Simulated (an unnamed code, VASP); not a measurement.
**One calculation of TePb, two programs**

```xyz
2
Lattice="0.0000 3.2407 3.2407 3.2407 0.0000 3.2407 3.2407 3.2407 0.0000" Properties=species:S:1:pos:R:3 pbc="T T T"
Pb    0.0000    0.0000    0.0000
Te    3.2407    3.2407    3.2407
```

Alike in both runs: task single point; functional PBE; k mesh 6 × 6 × 6; occupations fermi-dirac, width 0.1 eV; no spin polarisation.

```csv
,VASP,unnamed code
version,VASP 6.6.1,unnamed-code development build
potentials or method,"VASP PAW PBE potentials, release 64 (Pb_d, Te), cutoff 500 eV","all-electron full-potential LAPW, scalar-relativistic"
```

|  | VASP | unnamed code | unnamed code less VASP |
| --- | --- | --- | --- |
| pressure (GPa) | 1.6 | 1.7 | +0.09 |

The unnamed code ran all-electron here, and VASP with PAW potentials.

Spin-orbit coupling is off throughout.
